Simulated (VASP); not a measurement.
# BeS2 (P4/mmm) in VASP: relaxation of cell and atoms with PBE

Aim: the relaxation of cell and atoms of BeS2 with PBE.

All numbers are computed with VASP 6.6.1; they aren't measurements. Logs are shortened: lines on timing, memory, paths and dates and some standing lists are left out, and cuts for length are marked.

### Step 1. The cell of the first run

It takes space group P4/mmm (No. 123, tetragonal). Conventional cell: a = 3.444 Å, b = 3.444 Å, c = 4.471 Å, α = 90.00°, β = 90.00°, γ = 90.00°. Be (site symmetry 4/mmm) has 4 S at 1.72 Å within 2.3 Å. S (site symmetry mmm) has 2 Be at 1.72 Å within 2.3 Å.

The cell was generated, and may not be a known phase.

### Step 2. Relaxation of cell and atoms, PBE

File INCAR:

```
SYSTEM = BeS2
PREC     = Accurate       ! precision mode
ENCUT    = 600            ! plane-wave cutoff, eV
EDIFF    = 1E-7           ! SCF threshold, eV
ISMEAR   = 0              ! smearing method
SIGMA    = 0.2            ! smearing width, eV
LREAL    = .FALSE.        ! projectors in reciprocal space
LASPH    = .TRUE.         ! aspherical terms in the spheres
NELM     = 120            ! most SCF steps
ALGO     = Normal         ! electronic algorithm
ISIF     = 3              ! what is computed and relaxed
LWAVE    = .FALSE.        ! write WAVECAR
LCHARG   = .FALSE.        ! write CHGCAR
GGA      = PE             ! functional
IBRION   = 2              ! ionic algorithm
NSW      = 36             ! ionic steps
EDIFFG   = -0.08          ! ionic threshold
GGA_COMPAT= .FALSE.      
NELMIN   = 4
```

File KPOINTS:

```
regular mesh
0
G
  6 6 5
  0 0 0
```

File POSCAR:

```
BeS2
1.0
    3.4437028600      0.0000000000      0.0000000000
    0.0000000000      3.4437028600      0.0000000000
    0.0000000000      0.0000000000      4.4706752500
Be S
1 2
Direct
    0.0000000000      0.0000000000      0.5000000000
    0.5000000000      0.0000000000      0.5000000000
    0.0000000000      0.5000000000      0.5000000000
```

Potentials or basis: VASP PAW PBE potentials, release 64 (Be, S).

Launch:

```console
cat potpaw_PBE.64/Be/POTCAR potpaw_PBE.64/S/POTCAR > POTCAR
mpirun -np 1 vasp_std > vasp.out
```

OUTCAR:

```text
SYSTEM = BeS2
   PREC = Accurate
   ENCUT = 600
   EDIFF = 1E-7
   ISMEAR = 0
   LREAL = .FALSE.
   LASPH = .TRUE.
   NELM = 120
   ISIF = 3
   GGA = PE
   IBRION = 2
   NSW = 36
   EDIFFG = -0.08
   NELMIN = 4

 ion  position               nearest neighbor table
   1  0.000  0.000  0.500-   2 1.72   3 1.72   3 1.72   2 1.72
   2  0.500  0.000  0.500-   1 1.72   1 1.72   3 2.44   3 2.44   3 2.44   3 2.44
   3  0.000  0.500  0.500-   1 1.72   1 1.72   2 2.44   2 2.44   2 2.44   2 2.44

  LATTYP: Found a simple tetragonal cell.
 ALAT       =     3.4437028600
 C/A-ratio  =     1.2982174804

  Lattice vectors:

 A1 = (   3.4437028600,   0.0000000000,   0.0000000000)
 A2 = (   0.0000000000,   3.4437028600,   0.0000000000)
 A3 = (   0.0000000000,   0.0000000000,   4.4706752500)

Analysis of symmetry for initial positions (statically):
=====================================================================
 Subroutine PRICEL returns:
 Original cell was already a primitive cell.

 Routine SETGRP: Setting up the symmetry group for a
 simple tetragonal supercell.

 Subroutine GETGRP returns: Found 16 space group operations
 (whereof 16 operations were pure point group operations)
 out of a pool of 16 trial point group operations.

The static configuration has the point symmetry D_4h.

Analysis of symmetry for dynamics (positions and initial velocities):
=====================================================================
 Subroutine PRICEL returns:
 Original cell was already a primitive cell.

 Routine SETGRP: Setting up the symmetry group for a
 simple tetragonal supercell.

 Subroutine GETGRP returns: Found 16 space group operations
 (whereof 16 operations were pure point group operations)
 out of a pool of 16 trial point group operations.

The dynamic configuration has the point symmetry D_4h.

 Subroutine INISYM returns: Found 16 space group operations
 (whereof 16 operations are pure point group operations),
 and found     1 'primitive' translations

----------------------------------------------------------------------------------------

                                     Primitive cell

  volume of cell :      53.0181

  direct lattice vectors                    reciprocal lattice vectors
     3.443702860  0.000000000  0.000000000     0.290385100  0.000000000  0.000000000
     0.000000000  3.443702860  0.000000000     0.000000000  0.290385100  0.000000000
     0.000000000  0.000000000  4.470675250     0.000000000  0.000000000  0.223679857

  length of vectors
     3.443702860  3.443702860  4.470675250     0.290385100  0.290385100  0.223679857

  position of ions in fractional coordinates (direct lattice)
     0.000000000  0.000000000  0.500000000
     0.500000000  0.000000000  0.500000000
     0.000000000  0.500000000  0.500000000

  ion indices of the primitive-cell ions
   primitive index   ion index
                 1           1
                 2           2
                 3           3

----------------------------------------------------------------------------------------

 KPOINTS: regular mesh

Automatic generation of k-mesh.
 Grid dimensions read from file:
 generate k-points for:    6    6    5

 Generating k-lattice:

  Cartesian coordinates                     Fractional coordinates (reciprocal lattice)
     0.048397517  0.000000000  0.000000000     0.166666667  0.000000000  0.000000000
     0.000000000  0.048397517  0.000000000     0.000000000  0.166666667  0.000000000
     0.000000000  0.000000000  0.044735971     0.000000000  0.000000000  0.200000000

  Length of vectors
     0.048397517  0.048397517  0.044735971

  Shift w.r.t. Gamma in fractional coordinates (k-lattice)
     0.000000000  0.000000000  0.000000000

 Subroutine IBZKPT returns following result:
 ===========================================

 Found     30 irreducible k-points:

 Following reciprocal coordinates:
            Coordinates               Weight
  0.000000  0.000000  0.000000      1.000000
  0.166667  0.000000  0.000000      4.000000
  0.333333  0.000000  0.000000      4.000000
  0.500000  0.000000  0.000000      2.000000
  0.166667  0.166667  0.000000      4.000000
  0.333333  0.166667  0.000000      8.000000
[... 16 lines left out ...]
  0.333333  0.000000  0.400000      8.000000
  0.500000  0.000000  0.400000      4.000000
 [... further k-points ...]
   k-points           NKPTS =     30   k-points in BZ     NKDIM =     30   number of bands    NBANDS=     11
   number of dos      NEDOS =    301   number of ions     NIONS =      3
   total plane-waves  NPLWV =  28224
   dimension x,y,z NGX =    28 NGY =   28 NGZ =   36
   dimension x,y,z NGXF=    56 NGYF=   56 NGZF=   72
   ions per type =               1   2
   NGX,Y,Z   is equivalent  to a cutoff of  13.52, 13.52, 13.39 a.u.
   NGXF,Y,Z  is equivalent  to a cutoff of  27.03, 27.03, 26.77 a.u.
 SYSTEM =  BeS2
   PREC   = accura    normal or accurate (medium, high low for compatibility)
   ISTART =      0    job   : 0-new  1-cont  2-samecut
   ICHARG =      2    charge: 1-file 2-atom 10-const
   ISPIN  =      1    spin polarized calculation?
   LNONCOLLINEAR =      F non collinear calculations
   LSORBIT =      F    spin-orbit coupling
   LASPH  =      T    aspherical Exc in radial PAW
   ENCUT  =  600.0 eV  44.10 Ry    6.64 a.u.   6.88  6.88  8.93*2*pi/ulx,y,z
   NELM   =    120;   NELMIN=  4; NELMDL= -5     # of ELM steps
   EDIFF  = 0.1E-06   stopping-criterion for ELM
   LREAL  =      F    real-space projection
   EDIFFG = -.8E-01   stopping-criterion for IOM
   NSW    =     36    number of steps for IOM
   IBRION =      2    ionic relax: 0-MD 1-quasi-New 2-CG
   NFREE  =      1    steps in history (QN), initial steepest desc. (CG)
   ISIF   =      3    stress and relaxation
   ISYM   =      2    0-nonsym 1-usesym 2-fastsym
   POTIM  = 0.5000    time-step for ionic-motion
   TEBEG  =    0.0;   TEEND  =   0.0 temperature during run
   PSTRESS=    0.0 pullay stress
   NELECT =      14.0000    total number of electrons
   NUPDOWN=      -1.0000    fix difference up-down
   EMIN   =  10.00;   EMAX   =-10.00  energy-range for DOS
   EFERMI =   0.00;   METHOD = LEGACY
   ISMEAR =     0;   SIGMA  =   0.20  broadening in eV -4-tet -1-fermi 0-gaus
   EFERMI_NEDOS =   21; number of points for ismear=-14 and -15
   IALGO  =     38    algorithm
   IMIX   =      4    mixing-type and parameters
     AMIX     =   0.40;   BMIX     =  1.00
     AMIX_MAG =   1.60;   BMIX_MAG =  1.00
  volume/ion in A,a.u.               =      17.67       119.26
  Fermi-wavevector in a.u.,A,eV,Ry     =   1.050290  1.984761 15.008719  1.103110
  Thomas-Fermi vector in A             =   2.185287
   LORBIT       =      0    0 simple, 1 ext, 2 COOP (PROOUT), +10 PAW based schemes
   GGA     = PE    functional components
   LHFCALC =     F    Hartree Fock is set to
   AEXX    =    0.0000 exact exchange contribution
   IVDW    =     0    specifies the selected vdW correction
   LEPSILON=     F    determine dielectric tensor
   LRPA    =     F    only Hartree local field effects (RPA)
 conjugate gradient relaxation of ions
 non-spin polarized calculation
 Gauss-broadening in eV      SIGMA  =   0.20
  energy-cutoff  :      600.00
  volume of cell :       53.02
 maximum number of plane-waves:      1786
 NGX is ok and might be reduce to    28

--------------------------------------- Ionic step        1  -------------------------------------------

 number of electron      14.0000002 magnetization

 Free energy of the ion-electron system (eV)
  ---------------------------------------------------
  ext. energy  EPLUGINS =         0.00000000
  ---------------------------------------------------
  free energy    TOTEN  =        -7.47698478 eV

  energy without entropy =       -7.47237821  energy(sigma->0) =       -7.47468149

 E-fermi :   4.5940     XC(G=0):  -8.4729

 val. band max:        4.5050025138   @ k =   0.0000   0.0000   0.4000
 cond. band min:       4.6469559610   @ k =   0.5000   0.5000   0.2000
 fundamental gap:      0.1419534472
 Fermi energy:         4.5939917522

 k-point     1 :       0.0000    0.0000    0.0000
  band No.  band energies     occupation
      1     -13.3472      2.00000
      2      -5.2937      2.00000
      3      -4.1109      2.00000
      4      -4.1109      2.00000
      5      -1.8480      2.00000
      6       4.7382      0.30799
      7       5.8151      0.00000
      8       5.8151      0.00000
      9       6.4771      0.00000
     10       6.7634      0.00000
     11      10.6485      0.00000
[... 800 lines left out ...]
 POSITION                                       TOTAL-FORCE (eV/Angst)
 -----------------------------------------------------------------------------------
      0.00000      0.00000      2.23561         0.000000      0.000000      0.000000
      2.05417      0.00000      2.23561         0.000000      0.000000      0.000000
      0.00000      2.05417      2.23561         0.000000      0.000000      0.000000
 -----------------------------------------------------------------------------------
    total drift:                               -0.000000     -0.000000      0.000000

  FREE ENERGIE OF THE ION-ELECTRON SYSTEM (eV)
  ---------------------------------------------------
  free  energy   TOTEN  =       -11.2811288849 eV

  energy  without entropy=      -11.2303139931  energy(sigma->0) =      -11.25572144

--------------------------------------- Ionic step        5  -------------------------------------------

 number of electron      13.9999996 magnetization

 Free energy of the ion-electron system (eV)
  ---------------------------------------------------
  ext. energy  EPLUGINS =         0.00000000
  ---------------------------------------------------
  free energy    TOTEN  =       -11.28225579 eV

  energy without entropy =      -11.23203315  energy(sigma->0) =      -11.25714447

 E-fermi :   0.8363     XC(G=0):  -7.4900

 val. band max:        0.8139624485   @ k =   0.0000   0.0000   0.4000
 cond. band min:       0.9034243776   @ k =   0.1667   0.0000   0.0000
 fundamental gap:      0.0894619291
 Fermi energy:         0.8363350435

 k-point     1 :       0.0000    0.0000    0.0000
  band No.  band energies     occupation
      1     -13.0787      2.00000
      2      -9.5311      2.00000
      3      -4.4012      2.00000
      4      -4.4012      2.00000
      5      -2.0204      2.00000
      6       1.1260      0.04054
      7       1.3677      0.00017
      8       1.3677      0.00017
      9       3.5558      0.00000
     10       5.2323      0.00000
     11       8.4728      0.00000
[... 344 lines left out ...]
 POSITION                                       TOTAL-FORCE (eV/Angst)
 -----------------------------------------------------------------------------------
      0.00000      0.00000      2.23561         0.000000      0.000000      0.000000
      2.04683      0.00000      2.23561         0.000000      0.000000      0.000000
      0.00000      2.04683      2.23561         0.000000      0.000000      0.000000
 -----------------------------------------------------------------------------------
    total drift:                               -0.000000     -0.000000      0.000000

  FREE ENERGIE OF THE ION-ELECTRON SYSTEM (eV)
  ---------------------------------------------------
  free  energy   TOTEN  =       -11.2822557938 eV

  energy  without entropy=      -11.2320331528  energy(sigma->0) =      -11.25714447

 reached required accuracy - stopping structural energy minimisation
```

It took 59 s on 1 thread of Intel Xeon (Emerald Rapids), shared host; peak memory 0.18 GiB.

Results:

```
Free energy                           : -11.2823 eV
Relaxed volume                        : 24.98 Å³/atom
Relaxed cell                          : a = 4.094 Å, b = 4.094 Å, c = 4.471 Å, α = 90.00°, β = 90.00°, γ = 90.00°
Space group after relaxing (to 0.1 Å) : P4/mmm (No. 123)
Energy gained by relaxing             : 1268.4 meV/atom
Ionic steps                           : 5
Pressure after relaxing               : 0.1 GPa
Band gap on the k mesh                : zero (bands 7 and 8 overlap by 2.36 eV)
```

Step by step:
```csv
step,energy change (eV),largest force (eV/Å),pressure (GPa),volume (Å³)
1,0.0000,0.0000,51.84,53.02
2,-1.8725,0.0000,-9.32,105.98
3,-3.7997,0.0000,-0.92,76.13
4,-3.8041,0.0000,-0.39,75.47
5,-3.8053,0.0000,0.06,74.93
```

Final structure:
```
Be S
1.0
     4.09366    0.00000    0.00000
     0.00000    4.09366    0.00000
     0.00000    0.00000    4.47121
Be S
1 2
Direct
  0.00000 0.00000 0.50000
  0.50000 0.00000 0.50000
  0.00000 0.50000 0.50000
```

Caveat: the volume moved by over 15 % at a fixed basis, so the end points are rough; this functional lacks dispersion, which binds layers or chains, so the pressure and a relaxed spacing across them are unreliable.

The gap in the log of VASP goes by the Fermi energy; the results here count the filled bands.